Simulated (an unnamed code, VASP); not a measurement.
# P in VASP and in the unnamed code

INCAR

```
SYSTEM = P
ALGO = Normal
EDIFF = 1E-6
ENCUT = 500
GGA = PE
GGA_COMPAT = .FALSE.
ISIF = 2
ISMEAR = 0
LASPH = .TRUE.
LCHARG = .FALSE.
LREAL = .FALSE.
LWAVE = .FALSE.
NBANDS = 20
NELM = 120
PREC = Accurate
SIGMA = 0.1
```

File KPOINTS:

```
k-points
0
G
  4 4 4
  0 0 0
```

File POSCAR:

```
P
1.0
    4.7937398200      0.0000000000      0.0000000000
    0.0000000000      4.7937398200      0.0000000000
    0.0000000000      0.0000000000      4.4518619800
P
5
Direct
    0.0000000000      0.2696323400      0.6193693800
    0.2696323400      0.0000000000      0.3806306200
    0.7303676600      0.0000000000      0.3806306200
    0.0000000000      0.7303676600      0.6193693800
    0.0000000000      0.0000000000      0.0000000000
```

Input for the unnamed code:

```yaml
crystal:
  lattice:
    - [4.79373982, 0.0, 0.0]
    - [0.0, 4.79373982, 0.0]
    - [0.0, 0.0, 4.45186198]
  atoms:
    - { symbol: P, position: [0.0, 0.26963234, 0.61936938] }
    - { symbol: P, position: [0.26963234, 0.0, 0.38063062] }
    - { symbol: P, position: [0.73036766, 0.0, 0.38063062] }
    - { symbol: P, position: [0.0, 0.73036766, 0.61936938] }
    - { symbol: P, position: [0.0, 0.0, 0.0] }
basis:
  ecutwfc: 420
kpoints:
  mp_grid: { grid: [4, 4, 4] }
hamiltonian:
  xc: pbe
scf:
  occupations: { method: gaussian, width: 0.1 }
  lower_state_search: "off"
output:
  forces: true
  stress: true
  eigenvalues: true
```

Alike in both runs: task single point; functional PBE; k mesh 4 × 4 × 4; occupations gaussian, width 0.1 eV; no spin polarisation.

|  | VASP | unnamed code |
| --- | --- | --- |
| version | VASP 6.6.1 | unnamed code |
| potentials or method | VASP PAW PBE potentials, release 64 (P) | scalar-relativistic, plane waves, PAW |
| plane-wave cutoff (eV) | 500 | 420 |
| valence electrons in the cell | 25 | 25 |

The unnamed code gave:

```
gap on the k mesh at the Fermi level (eV)                     : none
pressure (GPa)                                                : 23.7
traceless stress, the component that is largest in VASP (GPa) : 4.42
rms of the force components (eV/Å)                            : 1.879
```

Question: Which values does VASP return?

Answer: gap on the k mesh at the Fermi level (eV): none; pressure (GPa): 23.3; traceless stress, the component that is largest in VASP (GPa): 4.09; rms of the force components (eV/Å): 1.845.

Atom by atom the forces differ by 0.034 eV/Å (rms over components). A gap of «none» marks a metal or a gap that the smearing closes.

Time and hardware:

- unnamed code: 8.1 s of wall time on 1 thread of an Intel Xeon Platinum 8259CL (Skylake/Cascade Lake), started by `dft run input.yaml --threads 1 --pin off --max-ram 2560MiB --backend cpu --events-out ev --progress --plain --runs-dir out`.

Each time is that of a single run on a shared host, so it is rough. A time includes anything else that the run computed. The unnamed code was a development build. These times show the scale of the cost.
